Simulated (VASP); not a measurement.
The system is LaB6.

```
CELL_PARAMETERS angstrom
4.15700 0.00000 0.00000
0.00000 4.15700 0.00000
0.00000 0.00000 4.15700
ATOMIC_POSITIONS crystal
La 0.00000 0.00000 0.00000
B 0.19975 0.50000 0.50000
B 0.80025 0.50000 0.50000
B 0.50000 0.50000 0.19975
B 0.50000 0.50000 0.80025
B 0.50000 0.19975 0.50000
B 0.50000 0.80025 0.50000
```

Base run:

* Program: VASP 6.6.1
* Functional: revPBE
* Potentials or basis: VASP PAW PBE potentials, release 64 (La, B)
* Cutoff: 500 eV
* k mesh: 6 × 6 × 6
* Occupations: gaussian, width 0.05 eV
* Spin: no spin polarisation

Its results: band gap on the k mesh zero (an odd number of electrons rules out a gap without spin polarisation); pressure 2.1 GPa; largest force 0.088 eV/Å.

Problem. The run is repeated on the same cell with these changes: functional from revPBE to PBE; hubbard terms from none to La f U = 8.0 eV. What comes out?

Solution. Band gap on the k mesh zero (an odd number of electrons rules out a gap without spin polarisation); pressure 1.6 GPa; largest force 0.130 eV/Å.

Several settings changed at once.

Caveats: spin-orbit coupling is left out, which moves the levels of the heavy elements; an odd number of electrons without spin polarisation forces a metal; a magnetic or distorted state may lie lower; the PAW data sets were made with another functional, which shifts forces and pressure a little (at least some runs); U without spin polarisation on a metal has little footing (at least some runs); the U is typed as a test and isn't derived for this compound (at least some runs).

Wall time of the runs with 7 atoms in the input: PBE+U single point, 36 s; revPBE single point, 39 s. They ran on one MPI rank of Intel Xeon 8481C. Launch command: `mpirun -np 1 vasp_std > vasp.out`. This isn't a like-for-like benchmark. The hosts were shared with other jobs.
